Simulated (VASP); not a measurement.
# ZnO (P6_3mc) in VASP: notebook

The runs below take ZnO through single point, with PBE.

Program: VASP 6.6.1. These are calculated values, not measurements. Logs are shortened: lines on timing, memory, paths and dates and some standing lists are left out, and cuts for length are marked.

### Step 1. The cell of the first run

The structure is hexagonal, space group P6_3mc (No. 186). The conventional cell has a = 3.279 Å, b = 3.279 Å, c = 5.293 Å, α = 90.00°, β = 90.00°, γ = 120.00°. Within 2.6 Å of Zn (site symmetry 3m) lie 4 O at 2.00 to 2.01 Å. Within 2.6 Å of O (site symmetry 3m) lie 4 Zn at 2.00 to 2.01 Å.

### Step 2. Single point, PBE

The input, INCAR:

```
PREC = Accurate
ENCUT = 520
EDIFF = 1E-6
ISMEAR = 0
SIGMA = 0.02
LREAL = F
LASPH = T
NELM = 80
ALGO = Normal
ISIF = 2
LWAVE = F
LCHARG = F
GGA = PE
NBANDS = 66
```

The input, KPOINTS:

```
Automatic mesh
0
Gamma
  6 6 6
```

The input, POSCAR:

```
ZnO
1.0
    0.0000000000      0.0000000000     -5.2932331827
   -4.9190861857     -2.8400357334      0.0000000000
    0.0000000001      5.6800714669      0.0000000000
Zn O
6 6
Direct
    0.4993955878      0.3333333333      0.3333333333
    0.4993955878      0.6666666667      0.0000000000
    0.4993955878      1.0000000000      0.6666666667
    0.9993955878      0.6666666667      0.6666666667
    0.9993955878      0.0000000000      0.3333333333
    0.9993955878      0.3333333333      0.0000000000
    0.1202944122      0.3333333333      0.3333333333
    0.1202944122      0.6666666667      0.0000000000
    0.1202944122      1.0000000000      0.6666666667
    0.6202944122      0.6666666667      0.6666666667
    0.6202944122      0.0000000000      0.3333333333
    0.6202944122      0.3333333333      0.0000000000
```

Potentials or basis: VASP PAW PBE potentials, release 64 (Zn, O).

Launch:

```
> cat potpaw_PBE.64/Zn/POTCAR potpaw_PBE.64/O/POTCAR > POTCAR
> mpirun -np 1 vasp_std > vasp.out
```

OUTCAR:

```text
PREC = Accurate
   ENCUT = 520
   EDIFF = 1E-6
   ISMEAR = 0
   LREAL = F
   LASPH = T
   NELM = 80
   ISIF = 2
   GGA = PE

 ion  position               nearest neighbor table
   1  0.499  0.333  0.333-  12 2.00  11 2.00  10 2.00   7 2.01
   2  0.499  0.667  0.000-  11 2.00  10 2.00  12 2.00   8 2.01
   3  0.499  0.000  0.667-  12 2.00  10 2.00  11 2.00   9 2.01
   4  0.999  0.667  0.667-   8 2.00   9 2.00   7 2.00  10 2.01
   5  0.999  0.000  0.333-   8 2.00   7 2.00   9 2.00  11 2.01
   6  0.999  0.333  0.000-   9 2.00   7 2.00   8 2.00  12 2.01
   7  0.120  0.333  0.333-   6 2.00   5 2.00   4 2.00   1 2.01
   8  0.120  0.667  0.000-   5 2.00   4 2.00   6 2.00   2 2.01
   9  0.120  0.000  0.667-   6 2.00   4 2.00   5 2.00   3 2.01
  10  0.620  0.667  0.667-   2 2.00   3 2.00   1 2.00   4 2.01
  11  0.620  0.000  0.333-   2 2.00   1 2.00   3 2.00   5 2.01
  12  0.620  0.333  0.000-   3 2.00   1 2.00   2 2.00   6 2.01

  LATTYP: Found a hexagonal cell.
 ALAT       =     5.6800714669
 C/A-ratio  =     0.9318955252

  Lattice vectors:

 A1 = (  -4.9190861857,  -2.8400357334,   0.0000000000)
 A2 = (   0.0000000001,   5.6800714669,   0.0000000000)
 A3 = (   0.0000000000,   0.0000000000,  -5.2932331827)

Analysis of symmetry for initial positions (statically):
=====================================================================
 Subroutine PRICEL returns following result:

  LATTYP: Found a hexagonal cell.
 ALAT       =     3.2793907911
 C/A-ratio  =     1.6140903966

  Lattice vectors:

 A1 = (   3.2793907911,  -0.0000000000,   0.0000000000)
 A2 = (  -1.6396953956,  -2.8400357334,   0.0000000000)
 A3 = (   0.0000000000,   0.0000000000,  -5.2932331827)

   3 primitive cells build up your supercell.

 Routine SETGRP: Setting up the symmetry group for a
 hexagonal supercell.

 Subroutine GETGRP returns: Found 12 space group operations
 (whereof  6 operations were pure point group operations)
 out of a pool of 24 trial point group operations.

The static configuration has the point symmetry C_3v.
 The point group associated with its full space group is C_6v.

Analysis of symmetry for dynamics (positions and initial velocities):
=====================================================================
 Subroutine PRICEL returns following result:

  LATTYP: Found a hexagonal cell.
 ALAT       =     3.2793907911
 C/A-ratio  =     1.6140903966

  Lattice vectors:

 A1 = (   3.2793907911,  -0.0000000000,   0.0000000000)
 A2 = (  -1.6396953956,  -2.8400357334,   0.0000000000)
 A3 = (   0.0000000000,   0.0000000000,  -5.2932331827)

   3 primitive cells build up your supercell.

 Routine SETGRP: Setting up the symmetry group for a
 hexagonal supercell.

 Subroutine GETGRP returns: Found 12 space group operations
 (whereof  6 operations were pure point group operations)
 out of a pool of 24 trial point group operations.

The dynamic configuration has the point symmetry C_3v.
 The point group associated with its full space group is C_6v.

 Subroutine INISYM returns: Found 12 space group operations
 (whereof  6 operations are pure point group operations),
 and found     3 'primitive' translations

----------------------------------------------------------------------------------------

                                     Primitive cell

  volume of cell :      49.2990

  direct lattice vectors                    reciprocal lattice vectors
     3.279390791 -0.000000000  0.000000000     0.304934686 -0.176054123  0.000000000
    -1.639695396 -2.840035733  0.000000000    -0.000000000 -0.352108246  0.000000000
     0.000000000  0.000000000 -5.293233183     0.000000000  0.000000000 -0.188920451

  length of vectors
     3.279390791  3.279390791  5.293233183     0.352108246  0.352108246  0.188920451

  position of ions in fractional coordinates (direct lattice)
     0.333333333  0.666666667  0.499395588
     0.666666667  0.333333333  0.999395588
     0.333333333  0.666666667  0.120294412
     0.666666667  0.333333333  0.620294412

  ion indices of the primitive-cell ions
   primitive index   ion index
                 1           1
                 2           5
                 3           7
                 4          11

----------------------------------------------------------------------------------------

 KPOINTS: Automatic mesh

Automatic generation of k-mesh.
 Grid dimensions read from file:
 generate k-points for:    6    6    6

 Generating k-lattice:

  Cartesian coordinates                     Fractional coordinates (reciprocal lattice)
     0.000000000  0.000000000 -0.031486742     0.166666667  0.000000000  0.000000000
    -0.033881632  0.000000000  0.000000000     0.000000000  0.166666667 -0.000000000
    -0.016940816  0.029342354  0.000000000     0.000000000  0.000000000  0.166666667

  Length of vectors
     0.031486742  0.033881632  0.033881632

  Shift w.r.t. Gamma in fractional coordinates (k-lattice)
     0.000000000  0.000000000  0.000000000

 Subroutine IBZKPT returns following result:
 ===========================================

 Found     28 irreducible k-points:

 Following reciprocal coordinates:
            Coordinates               Weight
  0.000000  0.000000  0.000000      1.000000
  0.166667  0.000000  0.000000      2.000000
  0.333333  0.000000  0.000000      2.000000
  0.500000  0.000000  0.000000      1.000000
  0.000000  0.166667  0.000000      6.000000
  0.166667  0.166667  0.000000     12.000000
[... 16 lines left out ...]
  0.333333  0.333333  0.166667     24.000000
  0.500000  0.333333  0.166667     12.000000
 [... further k-points ...]
   k-points           NKPTS =     28   k-points in BZ     NKDIM =     28   number of bands    NBANDS=     66
   number of dos      NEDOS =    301   number of ions     NIONS =     12
   total plane-waves  NPLWV =  70560
   dimension x,y,z NGX =    40 NGY =   42 NGZ =   42
   dimension x,y,z NGXF=    80 NGYF=   84 NGZF=   84
   ions per type =               6   6
   NGX,Y,Z   is equivalent  to a cutoff of  12.56, 12.29, 12.29 a.u.
   NGXF,Y,Z  is equivalent  to a cutoff of  25.13, 24.59, 24.59 a.u.
 SYSTEM =  unknown system
   PREC   = accura    normal or accurate (medium, high low for compatibility)
   ISTART =      0    job   : 0-new  1-cont  2-samecut
   ICHARG =      2    charge: 1-file 2-atom 10-const
   ISPIN  =      1    spin polarized calculation?
   LNONCOLLINEAR =      F non collinear calculations
   LSORBIT =      F    spin-orbit coupling
   LASPH  =      T    aspherical Exc in radial PAW
   ENCUT  =  520.0 eV  38.22 Ry    6.18 a.u.   9.84 10.56 10.56*2*pi/ulx,y,z
   NELM   =     80;   NELMIN=  2; NELMDL= -5     # of ELM steps
   EDIFF  = 0.1E-05   stopping-criterion for ELM
   LREAL  =      F    real-space projection
   EDIFFG = 0.1E-04   stopping-criterion for IOM
   NSW    =      0    number of steps for IOM
   IBRION =     -1    ionic relax: 0-MD 1-quasi-New 2-CG
   NFREE  =      0    steps in history (QN), initial steepest desc. (CG)
   ISIF   =      2    stress and relaxation
   ISYM   =      2    0-nonsym 1-usesym 2-fastsym
   POTIM  = 0.5000    time-step for ionic-motion
   TEBEG  =    0.0;   TEEND  =   0.0 temperature during run
   PSTRESS=    0.0 pullay stress
   NELECT =     108.0000    total number of electrons
   NUPDOWN=      -1.0000    fix difference up-down
   EMIN   =  10.00;   EMAX   =-10.00  energy-range for DOS
   EFERMI =   0.00;   METHOD = LEGACY
   ISMEAR =     0;   SIGMA  =   0.02  broadening in eV -4-tet -1-fermi 0-gaus
   EFERMI_NEDOS =   21; number of points for ismear=-14 and -15
   IALGO  =     38    algorithm
   IMIX   =      4    mixing-type and parameters
     AMIX     =   0.40;   BMIX     =  1.00
     AMIX_MAG =   1.60;   BMIX_MAG =  1.00
  volume/ion in A,a.u.               =      12.32        83.17
  Fermi-wavevector in a.u.,A,eV,Ry     =   1.474222  2.785876 29.569972  2.173332
  Thomas-Fermi vector in A             =   2.589020
   LORBIT       =      0    0 simple, 1 ext, 2 COOP (PROOUT), +10 PAW based schemes
   GGA     = PE    functional components
   LHFCALC =     F    Hartree Fock is set to
   AEXX    =    0.0000 exact exchange contribution
   IVDW    =     0    specifies the selected vdW correction
   LEPSILON=     F    determine dielectric tensor
   LRPA    =     F    only Hartree local field effects (RPA)
 non-spin polarized calculation
 Gauss-broadening in eV      SIGMA  =   0.02
  energy-cutoff  :      520.00
  volume of cell :      147.90
 maximum number of plane-waves:      4015
 NGX is ok and might be reduce to    40
   NGX = 19   NGY = 21   NGZ = 21

 number of electron     108.0000137 magnetization

 Free energy of the ion-electron system (eV)
  ---------------------------------------------------
  ext. energy  EPLUGINS =         0.00000000
  ---------------------------------------------------
  free energy    TOTEN  =       -53.58303312 eV

  energy without entropy =      -53.58303312  energy(sigma->0) =      -53.58303312

 E-fermi :   1.0417     XC(G=0): -10.7259

 val. band max:        0.8960709451   @ k =   0.0000   0.0000   0.0000
 cond. band min:       1.6237907897   @ k =   0.0000   0.0000   0.0000
 fundamental gap:      0.7277198445
 Fermi energy:         1.0417436489

 k-point     1 :       0.0000    0.0000    0.0000
  band No.  band energies     occupation
      1     -16.9227      2.00000
      2     -16.2552      2.00000
      3     -16.1341      2.00000
      4     -16.1341      2.00000
      5     -16.1341      2.00000
      6     -16.1341      2.00000
[... 58 lines left out ...]
     65       8.9678      0.00000
     66      11.4765      0.00000

 k-point     2 :       0.1667    0.0000    0.0000
  band No.  band energies     occupation
      1     -16.8799      2.00000
      2     -16.3022      2.00000
      3     -16.1318      2.00000
      4     -16.1318      2.00000
      5     -16.1318      2.00000
      6     -16.1318      2.00000
[... 1576 lines left out ...]
     65      10.2045      0.00000
     66      10.2045      0.00000

 [... further k-points ...]

------------------------ aborting loop because EDIFF is reached ----------------------------------------

  FORCE on cell =-STRESS in cart. coord.  units (eV):
  Direction    XX          YY          ZZ          XY          YZ          ZX
  --------------------------------------------------------------------------------------
  -------------------------------------------------------------------------------------
  Total        0.8477573      0.8477573      0.8280190      0.0000000      0.0000000      0.0000000
  in kB        9.1838091      9.1838091      8.9699832      0.0000000      0.0000000      0.0000000
  external PRESSURE =       9.1125338 kB  Pullay stress =       0.0000000 kB

 VOLUME and BASIS-vectors are now :
 -----------------------------------------------------------------------------
  energy-cutoff  :      520.00
  volume of cell :      147.90
      direct lattice vectors                 reciprocal lattice vectors
     0.000000000  0.000000000 -5.293233183     0.000000000  0.000000000 -0.188920451
    -4.919086186 -2.840035733  0.000000000    -0.203289790  0.000000000  0.000000000
     0.000000000  5.680071467  0.000000000    -0.101644895  0.176054123  0.000000000

 POSITION                                       TOTAL-FORCE (eV/Angst)
 -----------------------------------------------------------------------------------
     -1.63970      0.94668     -2.64342         0.000000     -0.000000      0.001425
     -3.27939     -1.89336     -2.64342        -0.000000      0.000000      0.001425
      0.00000      3.78671     -2.64342        -0.000000      0.000000      0.001425
     -3.27939      1.89336     -5.29003        -0.000000     -0.000000      0.001425
      0.00000      1.89336     -5.29003         0.000000      0.000000      0.001425
     -1.63970     -0.94668     -5.29003         0.000000      0.000000      0.001425
     -1.63970      0.94668     -0.63675        -0.000000      0.000000     -0.001425
     -3.27939     -1.89336     -0.63675         0.000000     -0.000000     -0.001425
      0.00000      3.78671     -0.63675         0.000000     -0.000000     -0.001425
     -3.27939      1.89336     -3.28336         0.000000      0.000000     -0.001425
      0.00000      1.89336     -3.28336         0.000000     -0.000000     -0.001425
     -1.63970     -0.94668     -3.28336         0.000000     -0.000000     -0.001425
 -----------------------------------------------------------------------------------
    total drift:                               -0.000001     -0.000067     -0.001982

  FREE ENERGIE OF THE ION-ELECTRON SYSTEM (eV)
  ---------------------------------------------------
  free  energy   TOTEN  =       -53.5830331195 eV

  energy  without entropy=      -53.5830331195  energy(sigma->0) =      -53.58303312
```

Run time: 5.6 min. Hardware: 1 thread of Intel Xeon Platinum 8488C (Sapphire Rapids), shared host; peak memory 0.36 GiB.

What came out:

```yaml
Free_energy: -53.5830 eV
Pressure: 0.9 GPa
Band_gap_on_the_k_mesh: 0.73 eV
```

[end of part 1 of 2]
